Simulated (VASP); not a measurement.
Crystal: ZnO.

```
Zn O
1.0
     5.55395   -0.05038    0.02358
    -0.05038    5.54673    0.02651
     0.01393    0.01566    3.22332
Zn O
4 4
Direct
  0.17334 0.18996 0.50416
  0.80870 0.81488 0.51521
  0.70296 0.32029 0.99482
  0.32094 0.66900 0.02564
  0.81339 0.17586 0.47961
  0.20916 0.81783 0.49757
  0.67541 0.69019 0.97270
  0.31159 0.29713 0.99342
```

Base run:

```yaml
Program: VASP 6.6.1
Functional: PBE
Potentials_or_basis: VASP PAW PBE potentials, release 64 (Zn, O)
Cutoff: 520 eV
k_mesh: 4 × 4 × 6
Occupations: gaussian, width 0.02 eV
Spin: no spin polarisation
```

Its results: band gap on the k mesh 0.70 eV, direct; pressure 8.1 GPa; largest force 2.746 eV/Å.

Task: The run is repeated on the same cell with these changes: k mesh from 4 × 4 × 6 to 1 × 1 × 1; further incar settings from ALGO = Normal; EDIFF = 1e-06; NBANDS = 46 to ALGO = Normal; EDIFF = 1e-07; NBANDS = 46. What comes out?

Result: Band gap on the k mesh 0.33 eV; pressure 16.7 GPa; largest force 3.583 eV/Å.

Caveats: some runs use coarse meshes; forces of over 1 eV/Å act on the atoms, so gaps and moduli don't describe the material at rest.

A k mesh can miss the band edges.

Run times: of two timed runs behind this (PBE single point; inputs of 8 atoms), the shorter took 19 s of wall time and the longer 5.7 min, on one MPI rank of AMD EPYC 7R43 (Zen 3). Launch command of the longer: `mpirun -np 1 vasp_std > vasp.out`. The hosts were shared with other jobs, which can slow a run.
